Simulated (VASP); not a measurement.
# CF4 in VASP: single point with PBE+D3(BJ)

Aim: the single point of CF4 with PBE+D3(BJ).

Everything below comes from runs of VASP 6.6.1. Logs are shortened: lines on timing, memory, paths and dates and some standing lists are left out, and cuts for length are marked.

## Step 1: The cell of the first run

The cell holds a disordered packing, 40 atoms: a = 8.996 Å, b = 8.996 Å, c = 8.996 Å, α = 90.00°, β = 90.00°, γ = 90.00°.

## Step 2: Single point, PBE+D3(BJ)

Contents of INCAR:

```
PREC = Accurate
ENCUT = 1010
EDIFF = 1E-6
ISMEAR = -1
SIGMA = 0.05
LREAL = Auto
LASPH = T
NELM = 120
ALGO = Normal
ISIF = 2
LWAVE = F
LCHARG = F
GGA = PE
IVDW = 12
NBANDS = 154
GGA_COMPAT = F
```

Contents of KPOINTS:

```
regular mesh
0
Gamma
  1 1 1
```

Contents of POSCAR:

```
CF4
1.0
    8.9958830000      0.0000000000      0.0000000000
    0.0000000000      8.9958830000      0.0000000000
    0.0000000000      0.0000000000      8.9958830000
C F
8 32
Direct
    0.2398541644      0.5763525382      0.2406545305
    0.0729555954      0.4715712732      0.7144156944
    0.6489746476      0.8722323312      0.6388033281
    0.7867598989      0.7967867079      0.0772686795
    0.3618544172      0.1239233547      0.0396070069
    0.8056018514      0.3245151143      0.1586948163
    0.1338723503      0.9783808882      0.6534655909
    0.4957378837      0.4154122502      0.6386477014
    0.1795710327      0.5164584733      0.1202772424
    0.2962132789      0.4928032079      0.3530503898
    0.3319963143      0.6714738286      0.1888197079
    0.1083050991      0.6418936307      0.3144883054
    0.1969234149      0.4406904803      0.8056463162
   -0.0405407674      0.4109880042      0.7586581551
    0.0702098949      0.6134806333      0.6898822495
    0.1208775170      0.4148008595      0.5784646154
    0.7773000160      0.8098704707      0.6765428141
    0.5509853785      0.8674079020      0.7571130038
    0.6927502281      1.0053154315      0.5884247272
    0.5748629679      0.8007107251      0.5226946593
    0.7754213789      0.9266461113     -0.0004891126
    0.6806669229      0.7824356986      0.1860962398
    0.7555011554      0.6846576373     -0.0159295091
    0.9339161036      0.8024448517      0.1218001613
    0.4349767555      0.2517707267      0.0704655674
    0.2586294197      0.1402085821     -0.0542470372
    0.4652461576      0.0298581029     -0.0238998217
    0.3123984605      0.0792918272      0.1751356704
    0.8983776245      0.2873759030      0.2855083820
    0.7306675732      0.2139089626      0.1242012596
    0.7167278632      0.4537408946      0.1796154974
    0.9110723205      0.3417118698      0.0358497326
   -0.0080370098      1.0064159349      0.5976400538
    0.1925880984      0.8762563942      0.5554874380
    0.2125083219      1.1130647208      0.6340011314
    0.1265245446      0.9184090100      0.7841920576
    0.5926044169      0.4681808334      0.7271215066
    0.4171797254      0.3081631898      0.7071457021
    0.3972150371      0.5134571003      0.6014751415
    0.5480618189      0.3569521747      0.5118230195
```

Potentials or basis: VASP PAW PBE potentials, release 64 (C_h, F_h).

The run is started by

```console
$ cat potpaw_PBE.64/C_h/POTCAR potpaw_PBE.64/F_h/POTCAR > POTCAR
$ mpirun -np 1 vasp_gam > vasp.out
```

OUTCAR:

```text
PREC = Accurate
   ENCUT = 1010
   EDIFF = 1E-6
   ISMEAR = -1
   LREAL = Auto
   LASPH = T
   NELM = 120
   ISIF = 2
   GGA = PE
   IVDW = 12
 IVDW          = 12

 ion  position               nearest neighbor table
   1  0.240  0.576  0.241-  11 1.28   9 1.33  10 1.36  12 1.48
   2  0.073  0.472  0.714-  14 1.22  15 1.30  16 1.39  13 1.41
   3  0.649  0.872  0.639-  17 1.33  19 1.34  18 1.38  20 1.40
   4  0.787  0.797  0.077-  23 1.34  21 1.37  22 1.37  24 1.38
   5  0.362  0.124  0.040-  26 1.26  25 1.35  28 1.36  27 1.38
   6  0.806  0.325  0.159-  30 1.24  31 1.42  29 1.45  32 1.46
   7  0.134  0.978  0.653-  36 1.30  34 1.38  33 1.39  35 1.41
   8  0.496  0.415  0.639-  37 1.27  39 1.29  40 1.34  38 1.35
   9  0.180  0.516  0.120-   1 1.33
  10  0.296  0.493  0.353-   1 1.36
  11  0.332  0.671  0.189-   1 1.28
  12  0.108  0.642  0.314-   1 1.48
  13  0.197  0.441  0.806-   2 1.41
  14  0.959  0.411  0.759-   2 1.22
[... 24 lines left out ...]
  39  0.397  0.513  0.601-   8 1.29
  40  0.548  0.357  0.512-   8 1.34

  LATTYP: Found a simple cubic cell.
 ALAT       =     8.9958830000

  Lattice vectors:

 A1 = (   8.9958830000,   0.0000000000,   0.0000000000)
 A2 = (   0.0000000000,   8.9958830000,   0.0000000000)
 A3 = (   0.0000000000,   0.0000000000,   8.9958830000)

Analysis of symmetry for initial positions (statically):
=====================================================================
 Subroutine PRICEL returns:
 Original cell was already a primitive cell.

 Routine SETGRP: Setting up the symmetry group for a
 simple cubic supercell.

 Subroutine GETGRP returns: Found  1 space group operations
 (whereof  1 operations were pure point group operations)
 out of a pool of 48 trial point group operations.

The static configuration has the point symmetry C_1 .

Analysis of symmetry for dynamics (positions and initial velocities):
=====================================================================
 Subroutine PRICEL returns:
 Original cell was already a primitive cell.

 Routine SETGRP: Setting up the symmetry group for a
 simple cubic supercell.

 Subroutine GETGRP returns: Found  1 space group operations
 (whereof  1 operations were pure point group operations)
 out of a pool of 48 trial point group operations.

The dynamic configuration has the point symmetry C_1 .

 Subroutine INISYM returns: Found  1 space group operations
 (whereof  1 operations are pure point group operations),
 and found     1 'primitive' translations

----------------------------------------------------------------------------------------

                                     Primitive cell

  volume of cell :     728.0000

  direct lattice vectors                    reciprocal lattice vectors
     8.995883000  0.000000000  0.000000000     0.111161962  0.000000000  0.000000000
     0.000000000  8.995883000  0.000000000     0.000000000  0.111161962  0.000000000
     0.000000000  0.000000000  8.995883000     0.000000000  0.000000000  0.111161962

  length of vectors
     8.995883000  8.995883000  8.995883000     0.111161962  0.111161962  0.111161962

  position of ions in fractional coordinates (direct lattice)
     0.239854164  0.576352538  0.240654531
     0.072955595  0.471571273  0.714415694
     0.648974648  0.872232331  0.638803328
     0.786759899  0.796786708  0.077268680
     0.361854417  0.123923355  0.039607007
     0.805601851  0.324515114  0.158694816
[... 32 lines left out ...]
     0.397215037  0.513457100  0.601475142
     0.548061819  0.356952175  0.511823019

  ion indices of the primitive-cell ions
   primitive index   ion index
                 1           1
                 2           2
                 3           3
                 4           4
                 5           5
                 6           6
[... 32 lines left out ...]
                39          39
                40          40

----------------------------------------------------------------------------------------

 KPOINTS: regular mesh

Automatic generation of k-mesh.
 Grid dimensions read from file:
 generate k-points for:    1    1    1

 Generating k-lattice:

  Cartesian coordinates                     Fractional coordinates (reciprocal lattice)
     0.111161962  0.000000000  0.000000000     1.000000000  0.000000000  0.000000000
     0.000000000  0.111161962  0.000000000     0.000000000  1.000000000  0.000000000
     0.000000000  0.000000000  0.111161962     0.000000000  0.000000000  1.000000000

  Length of vectors
     0.111161962  0.111161962  0.111161962

  Shift w.r.t. Gamma in fractional coordinates (k-lattice)
     0.000000000  0.000000000  0.000000000

 Subroutine IBZKPT returns following result:
 ===========================================

 Found      1 irreducible k-points:

 Following reciprocal coordinates:
            Coordinates               Weight
  0.000000  0.000000  0.000000      1.000000
   k-points           NKPTS =      1   k-points in BZ     NKDIM =      1   number of bands    NBANDS=    154
   number of dos      NEDOS =    301   number of ions     NIONS =     40
   total plane-waves  NPLWV = 884736
   dimension x,y,z NGX =    96 NGY =   96 NGZ =   96
   dimension x,y,z NGXF=   192 NGYF=  192 NGZF=  192
   ions per type =               8  32
   NGX,Y,Z   is equivalent  to a cutoff of  17.74, 17.74, 17.74 a.u.
   NGXF,Y,Z  is equivalent  to a cutoff of  35.48, 35.48, 35.48 a.u.
 SYSTEM =  unknown system
   PREC   = accura    normal or accurate (medium, high low for compatibility)
   ISTART =      0    job   : 0-new  1-cont  2-samecut
   ICHARG =      2    charge: 1-file 2-atom 10-const
   ISPIN  =      1    spin polarized calculation?
   LNONCOLLINEAR =      F non collinear calculations
   LSORBIT =      F    spin-orbit coupling
   LASPH  =      T    aspherical Exc in radial PAW
   ENCUT  = 1010.0 eV  74.23 Ry    8.62 a.u.  23.31 23.31 23.31*2*pi/ulx,y,z
   NELM   =    120;   NELMIN=  2; NELMDL= -5     # of ELM steps
   EDIFF  = 0.1E-05   stopping-criterion for ELM
   LREAL  =      T    real-space projection
   EDIFFG = 0.1E-04   stopping-criterion for IOM
   NSW    =      0    number of steps for IOM
   IBRION =     -1    ionic relax: 0-MD 1-quasi-New 2-CG
   NFREE  =      0    steps in history (QN), initial steepest desc. (CG)
   ISIF   =      2    stress and relaxation
   ISYM   =      2    0-nonsym 1-usesym 2-fastsym
   POTIM  = 0.5000    time-step for ionic-motion
   TEBEG  =    0.0;   TEEND  =   0.0 temperature during run
   PSTRESS=    0.0 pullay stress
   NELECT =     256.0000    total number of electrons
   NUPDOWN=      -1.0000    fix difference up-down
   EMIN   =  10.00;   EMAX   =-10.00  energy-range for DOS
   EFERMI =   0.00;   METHOD = LEGACY
   ISMEAR =    -1;   SIGMA  =   0.05  broadening in eV -4-tet -1-fermi 0-gaus
   EFERMI_NEDOS =   21; number of points for ismear=-14 and -15
   IALGO  =     38    algorithm
   IMIX   =      4    mixing-type and parameters
     AMIX     =   0.40;   BMIX     =  1.00
     AMIX_MAG =   1.60;   BMIX_MAG =  1.00
  volume/ion in A,a.u.               =      18.20       122.82
  Fermi-wavevector in a.u.,A,eV,Ry     =   1.155521  2.183617 18.166878  1.335228
  Thomas-Fermi vector in A             =   2.292148
   LORBIT       =      0    0 simple, 1 ext, 2 COOP (PROOUT), +10 PAW based schemes
   GGA     = PE    functional components
   LHFCALC =     F    Hartree Fock is set to
   AEXX    =    0.0000 exact exchange contribution
   IVDW    =    12    specifies the selected vdW correction
   LEPSILON=     F    determine dielectric tensor
   LRPA    =     F    only Hartree local field effects (RPA)
 non-spin polarized calculation
  energy-cutoff  :     1010.00
  volume of cell :      728.00
 maximum number of plane-waves:     26462
 NGX is ok and might be reduce to    96
   NGX = 47   NGY = 47   NGZ = 47

 number of electron     255.9999991 magnetization

 Free energy of the ion-electron system (eV)
  ---------------------------------------------------
  ext. energy  EPLUGINS =         0.00000000
  ---------------------------------------------------
  free energy    TOTEN  =      -203.82319525 eV

  energy without entropy =     -203.82319525  energy(sigma->0) =     -203.82319525

 E-fermi :  -3.7347     XC(G=0):  -6.6488

 val. band max:       -4.9990125646   @ k =   0.0000   0.0000   0.0000
 cond. band min:       2.5946738603   @ k =   0.0000   0.0000   0.0000
 fundamental gap:      7.5936864249
 Fermi energy:        -3.7346879932

 k-point     1 :       0.0000    0.0000    0.0000
  band No.  band energies     occupation
      1     -31.1066      2.00000
      2     -30.7565      2.00000
      3     -30.7289      2.00000
      4     -30.6276      2.00000
      5     -30.3499      2.00000
      6     -30.0800      2.00000
[... 132 lines left out ...]
    139       5.2149      0.00000
    140       5.3907      0.00000
 [bands above 140 left out]

------------------------ aborting loop because EDIFF is reached ----------------------------------------

 Edisp (eV)   -1.15822

 E8    (eV) :    -0.2622

  FORCE on cell =-STRESS in cart. coord.  units (eV):
  Direction    XX          YY          ZZ          XY          YZ          ZX
  --------------------------------------------------------------------------------------
  -------------------------------------------------------------------------------------
  Total      -5.59115     5.70757    -9.42190     3.59414     0.95910     4.63243
  in kB     -12.30496    12.56119   -20.73566     7.90995     2.11079    10.19501
  external pressure =       -6.83 kB  Pullay stress =        0.00 kB

 VOLUME and BASIS-vectors are now :
 -----------------------------------------------------------------------------
  energy-cutoff  :     1010.00
  volume of cell :      728.00
      direct lattice vectors                 reciprocal lattice vectors
     8.995883000  0.000000000  0.000000000     0.111161962  0.000000000  0.000000000
     0.000000000  8.995883000  0.000000000     0.000000000  0.111161962  0.000000000
     0.000000000  0.000000000  8.995883000     0.000000000  0.000000000  0.111161962

 POSITION                                       TOTAL-FORCE (eV/Angst)
 -----------------------------------------------------------------------------------
      2.15770      5.18480      2.16490        -3.890287      0.358094      2.118653
      0.65630      4.24220      6.42680         7.171951     -0.178817     -2.851549
      5.83810      7.84650      5.74660        -0.702914     -0.490302     -0.806791
      7.07760      7.16780      0.69510         0.110679      0.734342     -0.748908
      3.25520      1.11480      0.35630         3.015499     -0.110604      1.848081
      7.24710      2.91930      1.42760         4.053230      2.490064      0.381932
[... 32 lines left out ...]
      3.57330      4.61900      5.41080        -0.611769      2.411841     -0.348495
      4.93030      3.21110      4.60430         1.171439     -0.065669     -0.003697
 -----------------------------------------------------------------------------------
    total drift:                                0.002733     -0.012625     -0.006853

  FREE ENERGIE OF THE ION-ELECTRON SYSTEM (eV)
  ---------------------------------------------------
  free  energy   TOTEN  =      -204.9814120965 eV

  energy  without entropy=     -204.9814120965  energy(sigma->0) =     -204.98141210
```

Run time: 7.9 min. Hardware: 1 thread of Intel Xeon Platinum 8375C at 2.90GHz (Ice Lake), shared host; peak memory 1.5 GiB.

Results:

- Free energy: -204.9814 eV
- Pressure: -0.7 GPa
- Largest force: 7.720 eV/Å
- Band gap on the k mesh: 7.59 eV
- Dispersion energy per atom: -0.029 eV

Forces in eV/Å, atoms in the order of the input:
```
C   -3.890  0.358  2.119
C    7.172 -0.179 -2.852
C   -0.703 -0.490 -0.807
C    0.111  0.734 -0.749
C    3.015 -0.111  1.848
C    4.053  2.490  0.382
C   -0.631  0.747 -4.318
C   -2.638 -2.174 -1.181
F    0.114 -1.840  0.268
F   -0.071  0.079 -2.364
F    1.614  1.641  0.567
F    2.220 -0.225 -1.005
F   -1.886  0.465  0.280
F   -3.841 -1.493  1.515
F   -1.052  1.816  0.775
F   -1.130 -0.542  0.448
F   -0.501 -1.308  0.226
F    1.351  0.671 -1.404
F   -1.495  0.462  0.490
F    1.154  0.495  1.281
F   -0.837 -0.506  0.657
F    1.797  0.902 -0.421
F    0.958  0.106  0.086
F   -2.008 -1.116  0.331
F   -0.217  0.303 -0.574
F   -2.183  0.564 -1.168
F   -0.791  0.189  1.138
F   -0.011 -0.753 -0.961
F   -2.073  1.418 -2.060
F   -2.277 -2.135 -0.213
F    2.161 -2.592 -0.146
F   -1.814  0.671  2.317
F    1.323  0.026  1.124
F    0.102  0.895  1.011
F   -1.018 -2.420  1.259
F    0.334  0.677  0.746
F    2.335  0.860  1.153
F    0.690 -1.030  0.553
F   -0.612  2.412 -0.348
F    1.171 -0.066 -0.004
```

Stress tensor (GPa, compression positive):
```
-1.23  0.79  1.02
 0.79  1.26  0.21
 1.02  0.21 -2.07
```

Levels at points of the mesh, in eV from the valence-band top:
```
           k point  band 126  band 127  band 128  band 129  band 130  band 131
(0.00, 0.00, 0.00)     -0.27     -0.11      0.00      7.59      8.57      9.41
```

Caveat: the k points lie up to 0.70 Å⁻¹ apart.
